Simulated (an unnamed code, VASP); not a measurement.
**Two plane-wave programs on SnO**

```xyz
4
Lattice="4.1476 0.0000 0.0000 0.0000 4.1476 0.0000 0.0000 0.0000 4.3165" Properties=species:S:1:pos:R:3 pbc="T T T"
Sn    0.0000    2.0738    1.0469
Sn    2.0738    0.0000    3.2696
O     0.0000    0.0000    0.0000
O     2.0738    2.0738    0.0000
```

Alike in both runs: task single point; functional PBEsol; k mesh 12 × 12 × 10; occupations gaussian, width 0.15 eV; no spin polarisation.

|  | VASP | unnamed code |
| --- | --- | --- |
| version | VASP 6.6.1 | unnamed code |
| potentials or method | VASP PAW PBE potentials, release 64 (Sn_d, O) | scalar-relativistic, plane waves, PAW |
| plane-wave cutoff (eV) | 520 | 520 |
| valence electrons in the cell | 40 | 40 |

|  | VASP | unnamed code | unnamed code less VASP |
| --- | --- | --- | --- |
| gap on the k mesh at the Fermi level (eV) | 0.84 | 0.84 | +0.005 |
| least direct gap on the mesh (eV) | 1.39 | 1.44 | +0.043 |
| pressure (GPa) | -8.1 | -8.3 | -0.18 |
| traceless stress, the component that is largest in VASP (GPa) | 7.12 | 7.20 | +0.078 |
| rms of the force components (eV/Å) | 0.139 | 0.163 | +0.0241 |

VASP's potentials were made for PBE, not for PBEsol. Atom by atom the forces differ by 0.024 eV/Å (rms over components). The functional is the same, so the differences come from potentials, cutoffs and numerics.

Run times:

- unnamed code: 19 s of wall time on 1 thread of an Intel Xeon Platinum 8259CL (Skylake/Cascade Lake), started by `dft run input.yaml --threads 1 --pin off --max-ram 2048MiB --backend cpu --events-out ev --progress --plain --runs-dir out`.

Each run was timed once on a host shared with other jobs, which can slow it. A time includes anything else that the run computed. The unnamed code was a development build.
